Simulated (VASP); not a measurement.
# TiCrC4N4: single point with PBE

The system is TiCrC4N4.

```
Ti Cr C N
1.0
     5.91712    0.00000    0.00000
     0.00000    5.91712    0.00000
     0.00000    0.00000    5.91712
Ti Cr C N
1 1 4 4
Direct
  0.50000 0.50000 0.50000
  0.00000 0.00000 0.00000
  0.19326 0.19326 0.19326
  0.19326 0.80674 0.80674
  0.80674 0.19326 0.80674
  0.80674 0.80674 0.19326
  0.30955 0.30955 0.30955
  0.30955 0.69045 0.69045
  0.69045 0.30955 0.69045
  0.69045 0.69045 0.30955
```

- Program: VASP 6.6.1
- Task: single point
- Functional: PBE
- Potentials or basis: VASP PAW PBE potentials, release 64 (Ti_sv, Cr_pv, C, N)
- Cutoff: 800 eV
- k mesh: 4 × 4 × 4
- Occupations: gaussian, width 0.1 eV
- Spin: collinear spin, ferrimagnetic start
- Starting moments: [-1.0, 3.0, 0.0, 0.0, 0.0, 0.0, 0.0, 0.0, 0.0, 0.0] μB

The pressure is 0.4 GPa. The largest force is 0.231 eV/Å. The band gap on the k mesh is zero (filled and empty bands overlap). The net moment is 3.99 μB per cell, the site moments are Ti -0.18; Cr +2.97; C -0.03; N +0.10 μB and the valence electrons inside the program's atomic spheres are Ti 10.30; Cr 10.86; C 2.54; N 3.89.

Forces in eV/Å, atoms in the order of the input:
```
Ti   0.000  0.000  0.000
Cr   0.000  0.000  0.000
C   -0.109 -0.109 -0.109
C   -0.109  0.109  0.109
C    0.109 -0.109  0.109
C    0.109  0.109 -0.109
N    0.133  0.133  0.133
N    0.133 -0.133 -0.133
N   -0.133  0.133 -0.133
N   -0.133 -0.133  0.133
```

Levels at points of the mesh, in eV from the Fermi level:
Spin up:
```csv
k point,band 29,band 30,band 31,band 32,band 33,band 34,band 35,band 36
"(0.00, 0.00, 0.00)",-1.54,-0.40,-0.40,-0.40,0.98,0.98,1.64,1.64
"(0.50, 0.00, 0.00)",-1.18,-0.67,-0.26,-0.26,0.71,1.23,1.77,1.80
"(0.50, 0.50, 0.00)",-1.20,-0.55,-0.15,-0.15,0.68,1.25,1.75,1.75
"(0.50, 0.50, 0.50)",-1.54,-0.18,-0.18,-0.18,1.02,1.02,1.71,1.71
```
Spin down:
| k point | band 24 | band 25 | band 26 | band 27 | band 28 | band 29 | band 30 | band 31 | band 32 | band 33 |
| --- | --- | --- | --- | --- | --- | --- | --- | --- | --- | --- |
| (0.00, 0.00, 0.00) | -4.34 | -4.15 | -4.15 | -4.15 | -0.27 | -0.27 | 0.64 | 0.64 | 0.64 | 1.89 |
| (0.50, 0.00, 0.00) | -4.34 | -4.34 | -4.20 | -4.20 | -0.10 | 0.44 | 0.45 | 0.96 | 0.96 | 1.05 |
| (0.50, 0.50, 0.00) | -4.53 | -4.21 | -4.21 | -4.19 | -0.01 | 0.42 | 0.42 | 1.04 | 1.27 | 1.27 |
| (0.50, 0.50, 0.50) | -4.54 | -4.01 | -4.01 | -4.01 | -0.23 | -0.23 | 1.02 | 1.02 | 1.02 | 1.88 |

Wall time 3.5 min on 4 MPI ranks on Intel(R) Xeon(R) 6975P-C (Granite Rapids), with other jobs on the host, peak memory 1 GiB a rank.

Caveat: a cell with one magnetic atom can't hold antiferromagnetic order, which such compounds often take. With open d or f shells a metallic result of PBE can be an artefact of self-interaction; +U or a hybrid may open a gap.
